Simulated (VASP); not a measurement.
Write the native input for VASP 6.6.1 that does the following.

```yaml
Task: single point
Functional: PBE
Potentials_or_basis: VASP PAW PBE potentials, release 64 (Zn, Si, N)
Cutoff: 520 eV
k_mesh: 12 × 12 × 6
Occupations: gaussian, width 0.1 eV
Spin: no spin polarisation
Dipole_correction: no
k_mesh_for_the_DOS: 18 × 18 × 9
Occupations_for_the_DOS: tetrahedron
Further_INCAR_settings: ALGO = Fast; EDIFF = 1e-06
```

The system is ZnSi2N2.

```
Zn Si N
1.0
     3.22078    0.00000    0.00000
     0.00000    3.22078    0.00000
     0.00000    0.00000    6.28544
Zn Si N
1 2 2
Direct
  0.00000 0.00000 0.00000
  0.50000 0.50000 0.31079
  0.50000 0.50000 0.68921
  0.00000 0.50000 0.50000
  0.50000 0.00000 0.50000
```

One way to write it, as run:

POSCAR

```
ZnSi2N2
1.0
    3.2207751431      0.0000000000      0.0000000000
    0.0000000000      3.2207751431      0.0000000000
    0.0000000000      0.0000000000      6.2854350207
Zn Si N
1 2 2
Direct
    0.0000000000      0.0000000000      0.0000000000
    0.5000000000      0.5000000000      0.3107927947
    0.5000000000      0.5000000000      0.6892072053
    0.0000000000      0.5000000000      0.5000000000
    0.5000000000      0.0000000000      0.5000000000
```

INCAR.step1

```
PREC = Accurate
ENCUT = 520
EDIFF = 1E-6
ISMEAR = 0
SIGMA = 0.1
LREAL = F
LASPH = T
NELM = 60
ALGO = Fast
ISIF = 2
LWAVE = F
LCHARG = T
GGA = PE
NBANDS = 23
```

KPOINTS.step1

```
regular mesh
0
Gamma
  12 12 6
```

INCAR.step2

```
PREC = Accurate
ENCUT = 520
EDIFF = 1E-6
ISMEAR = -5
SIGMA = 0.1
LREAL = F
LASPH = T
NELM = 60
ALGO = Fast
ISIF = 2
LWAVE = F
LCHARG = F
GGA = PE
LORBIT = 11
NEDOS = 2001
ICHARG = 11
```

KPOINTS.step2

```
regular mesh
0
Gamma
  18 18 9
```

Potentials or basis: VASP PAW PBE potentials, release 64 (Zn, Si, N).

Command:

```bash
$ cat potpaw_PBE.64/Zn/POTCAR potpaw_PBE.64/Si/POTCAR potpaw_PBE.64/N/POTCAR > POTCAR
$ cp INCAR.step1 INCAR
$ cp KPOINTS.step1 KPOINTS
$ mpirun -np 1 vasp_std > vasp.out
$ cp INCAR.step2 INCAR
$ cp KPOINTS.step2 KPOINTS
$ mpirun -np 1 vasp_std > vasp.out
```

It gave:

* Valence electrons inside the program's atomic spheres: Zn 10.62; Si 1.48; N 3.67

Run time: 9.2 min on 1 thread of Oxide Virtual Turin-like Processor (shared host), peak memory 0.4 GiB.
